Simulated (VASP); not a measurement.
# Fe (P6/mmm) in VASP: a series of runs

Fe is run at these levels: PBE; tasks: single point.

All numbers are computed with VASP 6.6.1; they aren't measurements. Logs are shortened: lines on timing, memory, paths and dates and some standing lists are left out, and cuts for length are marked.

## Step 1: The cell of the first run

It takes space group P6/mmm (No. 191, hexagonal). The conventional cell has a = 2.245 Å, b = 2.245 Å, c = 2.033 Å, α = 90.00°, β = 90.00°, γ = 120.00°. Fe (site symmetry 6/mmm) has 8 Fe at 2.03 to 2.25 Å within 2.7 Å.

This isn't the form of Fe at room conditions, which is bcc.

## Step 2: Single point, PBE, collinear spin, ferromagnetic start

INCAR

```
  PREC = Accurate
  ENCUT = 690
  EDIFF = 1E-6
  ISMEAR = -1
  SIGMA = 0.08
  LREAL = F
  LASPH = T
  NELM = 200
  ALGO = Normal
  ISIF = 2
  LWAVE = F
  LCHARG = F
  ISPIN = 2
  MAGMOM = 2.5
  LORBIT = 11
  LMAXMIX = 4
  GGA = PE
  NBANDS = 18
  GGA_COMPAT = F
```

KPOINTS

```
regular mesh
0
Gamma
  18 18 16
```

POSCAR

```
Fe
1.0
    2.2450369307      0.0000000000      0.0000000000
   -1.1225184654      1.9442590144      0.0000000000
    0.0000000000      0.0000000000      2.0328980443
Fe
1
Direct
    0.0000000000      0.0000000000      0.0000000000
```

Potentials or basis: VASP PAW PBE potentials, release 64 (Fe_sv).

The run is started by

```console
$ cat potpaw_PBE.64/Fe_sv/POTCAR > POTCAR
$ mpirun -np 1 vasp_std > vasp.out
```

OUTCAR:

```text
PREC = Accurate
   ENCUT = 690
   EDIFF = 1E-6
   ISMEAR = -1
   LREAL = F
   LASPH = T
   NELM = 200
   ISIF = 2
   ISPIN = 2
   LORBIT = 11
   GGA = PE

 ion  position               nearest neighbor table
   1  0.000  0.000  0.000-

  LATTYP: Found a hexagonal cell.
 ALAT       =     2.2450369307
 C/A-ratio  =     0.9055076184

  Lattice vectors:

 A1 = (   2.2450369307,   0.0000000000,   0.0000000000)
 A2 = (  -1.1225184654,   1.9442590144,   0.0000000000)
 A3 = (   0.0000000000,   0.0000000000,   2.0328980443)

Analysis of symmetry for initial positions (statically):
=====================================================================
 Subroutine PRICEL returns:
 Original cell was already a primitive cell.

 Routine SETGRP: Setting up the symmetry group for a
 hexagonal supercell.

 Subroutine GETGRP returns: Found 24 space group operations
 (whereof 24 operations were pure point group operations)
 out of a pool of 24 trial point group operations.

The static configuration has the point symmetry D_6h.

Analysis of symmetry for dynamics (positions and initial velocities):
=====================================================================
 Subroutine PRICEL returns:
 Original cell was already a primitive cell.

 Routine SETGRP: Setting up the symmetry group for a
 hexagonal supercell.

 Subroutine GETGRP returns: Found 24 space group operations
 (whereof 24 operations were pure point group operations)
 out of a pool of 24 trial point group operations.

The dynamic configuration has the point symmetry D_6h.

Analysis of structural, dynamic, and magnetic symmetry:
=====================================================================
 Subroutine PRICEL returns:
 Original cell was already a primitive cell.

 Routine SETGRP: Setting up the symmetry group for a
 hexagonal supercell.

 Subroutine GETGRP returns: Found 24 space group operations
 (whereof 24 operations were pure point group operations)
 out of a pool of 24 trial point group operations.

The overall configuration has the point symmetry D_6h.

 Subroutine INISYM returns: Found 24 space group operations
 (whereof 24 operations are pure point group operations),
 and found     1 'primitive' translations

----------------------------------------------------------------------------------------

                                     Primitive cell

  volume of cell :       8.8735

  direct lattice vectors                    reciprocal lattice vectors
     2.245036931  0.000000000  0.000000000     0.445426971  0.257167382  0.000000000
    -1.122518465  1.944259014  0.000000000     0.000000000  0.514334763  0.000000000
     0.000000000  0.000000000  2.032898044     0.000000000  0.000000000  0.491908585

  length of vectors
     2.245036931  2.245036931  2.032898044     0.514334763  0.514334763  0.491908585

  position of ions in fractional coordinates (direct lattice)
     0.000000000  0.000000000  0.000000000

  ion indices of the primitive-cell ions
   primitive index   ion index
                 1           1

----------------------------------------------------------------------------------------

 KPOINTS: regular mesh

Automatic generation of k-mesh.
 Grid dimensions read from file:
 generate k-points for:   18   18   16

 Generating k-lattice:

  Cartesian coordinates                     Fractional coordinates (reciprocal lattice)
     0.024745943  0.014287077  0.000000000     0.055555556  0.000000000  0.000000000
     0.000000000  0.028574154  0.000000000     0.000000000  0.055555556  0.000000000
     0.000000000  0.000000000  0.030744287     0.000000000  0.000000000  0.062500000

  Length of vectors
     0.028574154  0.028574154  0.030744287

  Shift w.r.t. Gamma in fractional coordinates (k-lattice)
     0.000000000  0.000000000  0.000000000

 Subroutine IBZKPT returns following result:
 ===========================================

 Found    333 irreducible k-points:

 Following reciprocal coordinates:
            Coordinates               Weight
  0.000000  0.000000  0.000000      1.000000
  0.055556  0.000000  0.000000      6.000000
  0.111111  0.000000  0.000000      6.000000
  0.166667  0.000000  0.000000      6.000000
  0.222222  0.000000  0.000000      6.000000
  0.277778  0.000000  0.000000      6.000000
[... 16 lines left out ...]
  0.333333  0.111111  0.000000     12.000000
  0.388889  0.111111  0.000000     12.000000
 [... further k-points ...]
   k-points           NKPTS =    333   k-points in BZ     NKDIM =    333   number of bands    NBANDS=     18
   number of dos      NEDOS =    301   number of ions     NIONS =      1
   total plane-waves  NPLWV =   7200
   dimension x,y,z NGX =    20 NGY =   20 NGZ =   18
   dimension x,y,z NGXF=    40 NGYF=   40 NGZF=   36
   ions per type =               1
   NGX,Y,Z   is equivalent  to a cutoff of  14.81, 14.81, 14.72 a.u.
   NGXF,Y,Z  is equivalent  to a cutoff of  29.62, 29.62, 29.44 a.u.
 SYSTEM =  unknown system
   PREC   = accura    normal or accurate (medium, high low for compatibility)
   ISTART =      0    job   : 0-new  1-cont  2-samecut
   ICHARG =      2    charge: 1-file 2-atom 10-const
   ISPIN  =      2    spin polarized calculation?
   LNONCOLLINEAR =      F non collinear calculations
   LSORBIT =      F    spin-orbit coupling
   LASPH  =      T    aspherical Exc in radial PAW
   ENCUT  =  690.0 eV  50.71 Ry    7.12 a.u.   4.81  4.81  4.35*2*pi/ulx,y,z
   NELM   =    200;   NELMIN=  2; NELMDL= -5     # of ELM steps
   EDIFF  = 0.1E-05   stopping-criterion for ELM
   LREAL  =      F    real-space projection
   EDIFFG = 0.1E-04   stopping-criterion for IOM
   NSW    =      0    number of steps for IOM
   IBRION =     -1    ionic relax: 0-MD 1-quasi-New 2-CG
   NFREE  =      0    steps in history (QN), initial steepest desc. (CG)
   ISIF   =      2    stress and relaxation
   ISYM   =      2    0-nonsym 1-usesym 2-fastsym
   POTIM  = 0.5000    time-step for ionic-motion
   TEBEG  =    0.0;   TEEND  =   0.0 temperature during run
   PSTRESS=    0.0 pullay stress
   NELECT =      16.0000    total number of electrons
   NUPDOWN=      -1.0000    fix difference up-down
   EMIN   =  10.00;   EMAX   =-10.00  energy-range for DOS
   EFERMI =   0.00;   METHOD = LEGACY
   ISMEAR =    -1;   SIGMA  =   0.08  broadening in eV -4-tet -1-fermi 0-gaus
   EFERMI_NEDOS =   21; number of points for ismear=-14 and -15
   IALGO  =     38    algorithm
   IMIX   =      4    mixing-type and parameters
     AMIX     =   0.40;   BMIX     =  1.00
     AMIX_MAG =   1.60;   BMIX_MAG =  1.00
  volume/ion in A,a.u.               =       8.87        59.88
  Fermi-wavevector in a.u.,A,eV,Ry     =   1.992586  3.765442 54.020561  3.970399
  Thomas-Fermi vector in A             =   3.009972
   LORBIT       =     11    0 simple, 1 ext, 2 COOP (PROOUT), +10 PAW based schemes
   GGA     = PE    functional components
   LHFCALC =     F    Hartree Fock is set to
   AEXX    =    0.0000 exact exchange contribution
   IVDW    =     0    specifies the selected vdW correction
   LEPSILON=     F    determine dielectric tensor
   LRPA    =     F    only Hartree local field effects (RPA)
 spin polarized calculation
  energy-cutoff  :      690.00
  volume of cell :        8.87
 maximum number of plane-waves:       381
 NGX is ok and might be reduce to    20

 number of electron      16.0000000 magnetization       0.4443289

 Free energy of the ion-electron system (eV)
  ---------------------------------------------------
  ext. energy  EPLUGINS =         0.00000000
  ---------------------------------------------------
  free energy    TOTEN  =        -7.07629414 eV

  energy without entropy =       -7.04201765  energy(sigma->0) =       -7.05915590

 E-fermi :  16.8914     XC(G=0): -15.2607

 val. band max:       16.8910154555   @ k =   0.5000   0.0000   0.0000
 cond. band min:      16.8948878234   @ k =   0.2222   0.0556   0.3750
 fundamental gap:      0.0038723679
 Fermi energy:        16.8914318413

 spin component 1

 k-point     1 :       0.0000    0.0000    0.0000
  band No.  band energies     occupation
      1     -70.9658      1.00000
      2     -36.3240      1.00000
      3     -36.3240      1.00000
      4     -36.2431      1.00000
      5       6.9333      1.00000
      6      11.4312      1.00000
[... 10 lines left out ...]
     17      49.2833      0.00000
     18      60.8927      0.00000

 k-point     2 :       0.0556    0.0000    0.0000
  band No.  band energies     occupation
      1     -70.9594      1.00000
      2     -36.3562      1.00000
      3     -36.3312      1.00000
      4     -36.2398      1.00000
      5       7.0756      1.00000
      6      11.4736      1.00000
[... 10 lines left out ...]
     17      50.8984      0.00000
     18      61.5148      0.00000

 k-point     3 :       0.1111    0.0000    0.0000
  band No.  band energies     occupation
      1     -70.9412      1.00000
      2     -36.4491      1.00000
      3     -36.3519      1.00000
      4     -36.2307      1.00000
      5       7.4911      1.00000
      6      11.5948      1.00000
[... 10 lines left out ...]
     17      52.9324      0.00000
     18      63.2887      0.00000

 k-point     4 :       0.1667    0.0000    0.0000
  band No.  band energies     occupation
      1     -70.9132      1.00000
      2     -36.5905      1.00000
      3     -36.3838      1.00000
      4     -36.2166      1.00000
      5       8.1426      1.00000
      6      11.7737      1.00000
[... 375 lines left out ...]
      4     -36.1587      1.00000
      5      10.8220      1.00000
      6      12.1813      1.00000
[... 10 lines left out ...]
     17      59.0843      0.00000
     18      61.6619      0.00000

 k-point    23 :       0.3333    0.1111    0.0000
  band No.  band energies     occupation
      1     -70.7708      1.00000
      2     -37.2244      1.00000
      3     -36.6058      1.00000
      4     -36.1454      1.00000
      5      11.0765      1.00000
      6      12.2424      1.00000
[... 10 lines left out ...]
     17      57.6927      0.00000
     18      61.1395      0.00000

 k-point    24 :       0.3889    0.1111    0.0000
  band No.  band energies     occupation
      1     -70.7532      1.00000
      2     -37.3004      1.00000
      3     -36.6322      1.00000
      4     -36.1366      1.00000
      5      11.0716      1.00000
      6      12.3740      1.00000
[... 10 lines left out ...]
     17      57.5252      0.00000
     18      61.4761      0.00000

 [... further k-points ...]

 spin component 2

 k-point     1 :       0.0000    0.0000    0.0000
  band No.  band energies     occupation
      1     -70.4513      1.00000
      2     -35.8469      1.00000
      3     -35.8469      1.00000
      4     -35.6656      1.00000
      5       7.0142      1.00000
      6      11.6675      1.00000
[... 10 lines left out ...]
     17      49.4054      0.00000
     18      60.9632      0.00000

 k-point     2 :       0.0556    0.0000    0.0000
  band No.  band energies     occupation
      1     -70.4449      1.00000
      2     -35.8796      1.00000
      3     -35.8541      1.00000
      4     -35.6621      1.00000
      5       7.1567      1.00000
      6      11.7103      1.00000
[... 10 lines left out ...]
     17      51.0348      0.00000
     18      61.5903      0.00000

 k-point     3 :       0.1111    0.0000    0.0000
  band No.  band energies     occupation
      1     -70.4263      1.00000
      2     -35.9740      1.00000
      3     -35.8752      1.00000
      4     -35.6530      1.00000
      5       7.5728      1.00000
      6      11.8327      1.00000
[... 10 lines left out ...]
     17      53.0912      0.00000
     18      63.3763      0.00000

 k-point     4 :       0.1667    0.0000    0.0000
  band No.  band energies     occupation
      1     -70.3979      1.00000
      2     -36.1177      1.00000
      3     -35.9075      1.00000
      4     -35.6386      1.00000
      5       8.2267      1.00000
      6      12.0140      1.00000
[... 375 lines left out ...]
      4     -35.5799      1.00000
      5      10.9725      1.00000
      6      12.4398      1.00000
[... 10 lines left out ...]
     17      59.2522      0.00000
     18      61.6898      0.00000

 k-point    23 :       0.3333    0.1111    0.0000
  band No.  band energies     occupation
      1     -70.2533      1.00000
      2     -36.7618      1.00000
      3     -36.1328      1.00000
      4     -35.5664      1.00000
      5      11.2808      1.00000
      6      12.4885      1.00000
[... 10 lines left out ...]
     17      57.7544      0.00000
     18      61.2070      0.00000

 k-point    24 :       0.3889    0.1111    0.0000
  band No.  band energies     occupation
      1     -70.2354      1.00000
      2     -36.8390      1.00000
      3     -36.1596      1.00000
      4     -35.5574      1.00000
      5      11.3028      1.00000
      6      12.6173      1.00000
[... 10 lines left out ...]
     17      57.5566      0.00000
     18      61.5677      0.00000

 [... further k-points ...]

------------------------ aborting loop because EDIFF is reached ----------------------------------------

  FORCE on cell =-STRESS in cart. coord.  units (eV):
  Direction    XX          YY          ZZ          XY          YZ          ZX
  --------------------------------------------------------------------------------------
  -------------------------------------------------------------------------------------
  Total        4.7600427      4.7600427      4.7605225     -0.0000000      0.0000000      0.0000000
  in kB      859.4650521    859.4650521    859.5516781     -0.0000000      0.0000000      0.0000000
  external PRESSURE =     859.4939275 kB  Pullay stress =       0.0000000 kB

 VOLUME and BASIS-vectors are now :
 -----------------------------------------------------------------------------
  energy-cutoff  :      690.00
  volume of cell :        8.87
      direct lattice vectors                 reciprocal lattice vectors
     2.245036931  0.000000000  0.000000000     0.445426971  0.257167382  0.000000000
    -1.122518465  1.944259014  0.000000000     0.000000000  0.514334763  0.000000000
     0.000000000  0.000000000  2.032898044     0.000000000  0.000000000  0.491908585

 POSITION                                       TOTAL-FORCE (eV/Angst)
 -----------------------------------------------------------------------------------
      0.00000      0.00000      0.00000         0.000000      0.000000      0.000000
 -----------------------------------------------------------------------------------
    total drift:                               -0.000000      0.000000      0.000000

  FREE ENERGIE OF THE ION-ELECTRON SYSTEM (eV)
  ---------------------------------------------------
  free  energy   TOTEN  =        -7.0762941440 eV

  energy  without entropy=       -7.0420176539  energy(sigma->0) =       -7.05915590

 total charge

# of ion       s       p       d       tot
------------------------------------------
    1        2.245   6.071   5.745  14.062

 magnetization (x)

# of ion       s       p       d       tot
------------------------------------------
    1        0.003   0.001   0.427   0.431
```

Wall time 69 s (1 thread of Intel Xeon 6975P-C (Granite Rapids), shared host); peak memory 0.22 GiB.

Results:

- Free energy: -7.0763 eV
- Pressure: 85.9 GPa
- Net moment: 0.44 μB per cell
- Site moments: Fe +0.43 μB
- Valence electrons inside the program's atomic spheres: Fe 14.06

Levels at points of the mesh, in eV from the Fermi level:
Spin up:
```csv
k point,band 5,band 6,band 7,band 8,band 9,band 10,band 11,band 12
"(0.00, 0.00, 0.00)",-9.96,-5.46,-2.31,-2.31,1.19,1.19,22.89,25.31
"(0.50, 0.00, 0.00)",-6.23,-4.51,-0.64,-0.63,0.82,1.39,8.97,19.27
"(0.00, 0.00, 0.50)",-4.74,-1.55,-1.55,-1.45,-1.39,-1.39,8.67,29.36
"(0.50, 0.00, 0.50)",-6.89,-4.27,-2.32,1.64,2.67,8.61,8.77,15.96
```
Spin down:
| k point | band 5 | band 6 | band 7 | band 8 | band 9 | band 10 | band 11 | band 12 |
| --- | --- | --- | --- | --- | --- | --- | --- | --- |
| (0.00, 0.00, 0.00) | -9.88 | -5.22 | -1.95 | -1.95 | 1.87 | 1.87 | 22.89 | 25.48 |
| (0.50, 0.00, 0.00) | -5.99 | -4.26 | -0.58 | 0.00 | 1.49 | 1.80 | 9.24 | 19.39 |
| (0.00, 0.00, 0.50) | -4.56 | -1.39 | -1.19 | -1.19 | -0.77 | -0.77 | 8.92 | 29.39 |
| (0.50, 0.00, 0.50) | -6.50 | -3.98 | -1.73 | 2.06 | 3.00 | 8.71 | 8.88 | 16.26 |

Caveat: the cell stands under pressure.

(Part 1 of 2 ends here.)
